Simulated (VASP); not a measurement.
AuC63 (a cell with a defect), 64 atoms in the cell. The cell holds a defect, 64 atoms: a = 7.108 Å, b = 7.108 Å, c = 7.108 Å, α = 90.00°, β = 90.00°, γ = 90.00°. 

- Program: VASP 6.6.1
- Task: single point
- Functional: PBEsol
- Potentials or basis: VASP PAW PBE potentials, release 64 (C, Au)
- Cutoff: 520 eV
- k mesh: 1 × 1 × 1, shifted
- Occupations: fermi-dirac, width 0.05 eV
- Spin: no spin polarisation
- Dipole correction: no
- Charge: 1
- Further INCAR settings: LREAL = Auto; ALGO = Normal; EDIFF = 1e-06; NBANDS = 170; ISYM = 0; NELECT = 262.0

Potentials or basis: VASP PAW PBE potentials, release 64 (C, Au).

Run with:

```bash
$ cat potpaw_PBE.64/C/POTCAR potpaw_PBE.64/Au/POTCAR > POTCAR
$ mpirun -np 1 vasp_std > vasp.out
```

Hardware: 1 thread of Intel Xeon 8481C, with other jobs on the host.

**Question.** How long does it take, and how much memory?

**Answer.** Wall time 6.5 min on 1 thread of Intel Xeon 8481C, with other jobs on the host, peak memory 0.48 GiB. Counts: scf iterations 16, k points 4.
